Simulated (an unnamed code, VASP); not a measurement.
# Two plane-wave programs on ScCdC4N4

```
Sc Cd C N
1.0
     6.49066    0.00000    0.00000
     0.00000    6.49066    0.00000
     0.00000    0.00000    6.49066
Sc Cd C N
1 1 4 4
Direct
  0.00000 0.00000 0.00000
  0.50000 0.50000 0.50000
  0.20167 0.20167 0.20167
  0.20167 0.79833 0.79833
  0.79833 0.20167 0.79833
  0.79833 0.79833 0.20167
  0.30578 0.30578 0.30578
  0.30578 0.69422 0.69422
  0.69422 0.30578 0.69422
  0.69422 0.69422 0.30578
```

Alike in both runs: functional PBE; k mesh 4 × 4 × 4; occupations gaussian, width 0.1 eV; no spin polarisation.

The unnamed code relaxed the structure, and its values are those at the end. VASP's run is a single point on that final structure, the one shown.

|  | VASP | unnamed code |
| --- | --- | --- |
| version | VASP 6.6.1 | unnamed code |
| potentials or method | VASP PAW PBE potentials, release 64 (Sc_sv, Cd, C, N) | scalar-relativistic, plane waves, PAW |
| plane-wave cutoff (eV) | 520 | 420 |
| valence electrons in the cell | 59 | 67 |

|  | VASP | unnamed code | unnamed code less VASP |
| --- | --- | --- | --- |
| gap on the k mesh at the Fermi level (eV) | none | none | - |
| pressure (GPa) | 0.6 | 0.1 | -0.43 |
| rms of the force components (eV/Å) | 0.178 | 0.002 | -0.1759 |

A gap of «none» marks a metal or a gap that the smearing closes. One of these differences is far larger than is usual between the two programs; its cause wasn't traced. The functional is the same, so the differences come from potentials, cutoffs and numerics. VASP's potentials hold 59 valence electrons a cell and the unnamed code's 67, so a difference there can come from the potentials and not from the codes.

Noted on VASP's run: the standard files for N, O and F lose accuracy on very short bonds.

Run times:

|  | unnamed code | VASP |
| --- | --- | --- |
| wall time | 37 s | not given |
| run on | 1 thread | 1 core |
| processor | Intel Xeon 6975P-C (Granite Rapids) | Intel Xeon Platinum 8375C (Ice Lake) |
| launch command | `dft run input.yaml --threads 1 --pin off --max-ram 2560MiB --backend cpu --events-out ev --progress --plain --runs-dir out` | `mpirun -np 1 vasp_std > vasp.out` |

Each run was timed once on a shared host, so it is rough. The unnamed code's time covers its whole relaxation, of 7 steps. The unnamed code was a development build.
